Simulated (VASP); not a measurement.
Here is a VASP 6.6.1 calculation.

File INCAR:

```
PREC = Accurate ; ENCUT = 520
EDIFF = 1E-7 ; ISMEAR = 0
SIGMA = 0.05 ; LREAL = False
LASPH = True ; NELM = 150
ALGO = Normal ; ISIF = 2
LWAVE = False ; LCHARG = False
ISPIN = 2 ; MAGMOM = 6.72 0
LORBIT = 11 ; LMAXMIX = 6
GGA = PS ; NBANDS = 22
```

The input KPOINTS:

```
Automatic mesh
0
Gamma
  10 10 10
```

Contents of POSCAR:

```
CmC
1.0
    3.0693008400      0.0000000000      0.0000000000
    0.0000000000      3.0693008400      0.0000000000
    0.0000000000      0.0000000000      3.0693008400
Cm C
1 1
Direct
    0.0000000000      0.0000000000      0.0000000000
    0.5000000000      0.5000000000      0.5000000000
```

Potentials or basis: VASP PAW PBE potentials, release 64 (Cm, C).

Run with:

```console
$ cat potpaw_PBE.64/Cm/POTCAR potpaw_PBE.64/C/POTCAR > POTCAR
$ mpirun -np 1 vasp_std > vasp.out
```

Question: Estimate the site moments.

Answer: Cm +6.38; C -0.35 μB.

Question: What does it give for the band gap on the k mesh?

Answer: Zero (filled and empty bands overlap).

Question: Estimate the net moment.

Answer: 6.01 μB per cell.

Caveat: the magnetic or orbital state may not be the lowest; the cell stands under tension; spin-orbit coupling is left out, which moves the levels of the heavy elements.

Run time: the PBEsol single point behind this (2 atoms in its input) took 1.7 min (wall time) on one MPI rank of Intel Xeon Platinum 8259CL (Skylake/Cascade Lake). The host was shared with other jobs, which can slow a run.
